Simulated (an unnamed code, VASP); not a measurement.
# CsCl: VASP beside the unnamed code

The input INCAR:

```
SYSTEM = CsCl
PREC = Accurate
ENCUT = 500
EDIFF = 1E-6
ISMEAR = 0
SIGMA = 0.05
LREAL = .FALSE.
LASPH = .TRUE.
NELM = 120
ALGO = Normal
ISIF = 2
LWAVE = .FALSE.
LCHARG = .TRUE.
GGA = PE
LELF = .TRUE.
LVHAR = .TRUE.
NBANDS = 15
GGA_COMPAT = .FALSE.
```

The input KPOINTS:

```
regular mesh
0
G
  6 6 6
  0 0 0
```

POSCAR

```
CsCl
1.0
    4.0199250000      0.0000000000      0.0000000000
    0.0000000000      4.0199250000      0.0000000000
    0.0000000000      0.0000000000      3.9168500000
Cs Cl
1 1
Direct
    0.0000000000      0.0000000000      0.0000000000
    0.5000000000      0.5000000000      0.5000000000
```

Input for the unnamed code:

```yaml
crystal:
  lattice:
    - [4.019925, 0.0, 0.0]
    - [0.0, 4.019925, 0.0]
    - [0.0, 0.0, 3.91685]
  atoms:
    - { symbol: Cs, position: [0.0, 0.0, 0.0] }
    - { symbol: Cl, position: [0.5, 0.5, 0.5] }
basis:
  ecutwfc: 420
kpoints:
  mp_grid: { grid: [6, 6, 6] }
hamiltonian:
  xc: pbe
scf:
  occupations: { method: gaussian, width: 0.05 }
output:
  forces: true
  stress: true
  eigenvalues: true
```

Change from the starting cell: strain -0.025 along x and y, -0.050 along z, atoms carried along.

Alike in both runs: task single point; functional PBE; k mesh 6 × 6 × 6; occupations gaussian, width 0.05 eV; no spin polarisation.

```csv
,VASP,unnamed code
version,VASP 6.6.1,unnamed code
potentials or method,"VASP PAW PBE potentials, release 64 (Cs_sv, Cl), cutoff 500 eV","scalar-relativistic, plane waves, PAW"
valence electrons in the cell,16,16
```

|  | VASP | unnamed code | unnamed code less VASP |
| --- | --- | --- | --- |
| gap on the k mesh at the Fermi level (eV) | 5.17 | 5.19 | +0.012 |
| least direct gap on the mesh (eV) | 5.17 | 5.19 | +0.012 |
| pressure (GPa) | 3.6 | 3.5 | -0.06 |
| traceless stress, the component that is largest in VASP (GPa) | 0.55 | 0.54 | -0.001 |

Spin-orbit coupling is off throughout.

How long it took:

- unnamed code: 2.2 s of wall time on 1 thread of an Arm Neoverse V1, started by `dft run input.yaml --threads 1 --pin off --max-ram 2560MiB --backend cpu --events-out ev --progress --plain --runs-dir out`.

Each run was timed once on a host shared with other jobs, which can slow it. A run may also have computed things that aren't shown. The unnamed code was a development build. These times show the scale of the cost.
